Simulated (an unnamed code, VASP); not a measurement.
**SiO2 in VASP and in the unnamed code**

```
Si O
1.0
     4.18519    0.00000    0.00000
     0.00000    4.18519    0.00000
     0.00000    0.00000    2.66884
Si O
2 4
Direct
  0.00000 0.00000 0.00000
  0.50000 0.50000 0.50000
  0.30610 0.30610 0.00000
  0.19390 0.80610 0.50000
  0.69390 0.69390 0.00000
  0.80610 0.19390 0.50000
```

Alike in both runs: task single point; functional r2SCANh; k mesh 4 × 4 × 6; no spin polarisation.

```csv
,VASP,unnamed code
version,VASP 6.6.1,unnamed code
potentials or method,"VASP PAW PBE potentials, release 64 (Si, O)","plane waves, PAW"
plane-wave cutoff (eV),520,500
occupations,"gaussian, width 0.01 eV",fixed
valence electrons in the cell,32,32
```

```tsv
	VASP	unnamed code	unnamed code less VASP
gap on the k mesh at the Fermi level (eV)	7.53	7.53	-0.001
pressure (GPa)	-2.7	-3.0	-0.32
traceless stress, the component that is largest in VASP (GPa)	0.16	-0.41	-0.577
rms of the force components (eV/Å)	0.009	0.019	+0.0099
```

VASP's potentials were made for PBE, not for r2SCANh. Atom by atom the forces differ by 0.010 eV/Å (rms over components). The unnamed code's warnings: stress exchange threshold loose, stress scf threshold loose.

How long it took:

- unnamed code: 84 s of wall time on 1 NVIDIA H100 GPU, with 2 threads of an AMD EPYC 7R13 (Zen 3).

Each time is that of a single run on a host shared with other jobs, which can slow it. A time includes anything else that the run computed. The unnamed code was a development build. These times show the scale of the cost.
